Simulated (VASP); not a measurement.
Crystal: ZrSi2.

```
Zr Si
1.0
     1.85300   -7.36750    0.00000
     1.85300    7.36750    0.00000
     0.00000    0.00000    3.67200
Zr Si
2 4
Cartesian
  1.8530 -5.8144 0.9180
  1.8530 5.8144 2.7540
  1.8530 -0.7692 0.9180
  1.8530 0.7692 2.7540
  1.8530 3.6896 0.9180
  1.8530 -3.6896 2.7540
```

| Property | Result |
| --- | --- |
| Program | VASP 6.6.1 |
| Task | relaxation of cell and atoms |
| Functional | PBEsol |
| Potentials or basis | VASP PAW PBE potentials, release 64 (Zr_sv, Si) |
| Cutoff | 600 eV |
| k mesh | 6 × 6 × 6 |
| Occupations | fermi-dirac, width 0.1 eV |
| Spin | no spin polarisation |

At the start: pressure -2.5 GPa; volume 16.71 Å³/atom.

Q: Where does the relaxation end?

A: Over 8 steps the energy falls by 4.3 meV/atom and the volume is 16.33 Å³/atom (-2.2 %); space group Cmcm (No. 63, to 0.1 Å) before and after.

Step by step:
```csv
step,energy change (eV),largest force (eV/Å),pressure (GPa),volume (Å³)
1,0.0000,0.2081,-2.54,100.26
2,-0.0055,0.1895,2.71,96.46
3,-0.0187,0.1990,0.22,98.17
4,-0.0228,0.0971,0.08,98.15
5,-0.0241,0.0165,-0.04,98.13
6,-0.0256,0.0045,-0.02,98.05
7,-0.0256,0.0098,-0.01,98.03
8,-0.0257,0.0034,0.04,98.01
```

Final structure:
```
Zr Si
1.0
     1.84510   -7.26989    0.00000
     1.84510    7.26989    0.00000
     0.00000    0.00000    3.65326
Zr Si
2 4
Direct
  0.89562 0.10438 0.25000
  0.10438 0.89562 0.75000
  0.55425 0.44575 0.25000
  0.44575 0.55425 0.75000
  0.25007 0.74993 0.25000
  0.74993 0.25007 0.75000
```

Caveat: the PAW data sets were made with another functional, which shifts forces and pressure a little.

Timing: the PBEsol cell relaxation behind this (6 atoms in its input) needed 8.7 min of wall time on one MPI rank of Intel Xeon 6975P-C (Granite Rapids). The command was `mpirun -np 1 vasp_std > vasp.out`. The host was shared with other jobs.
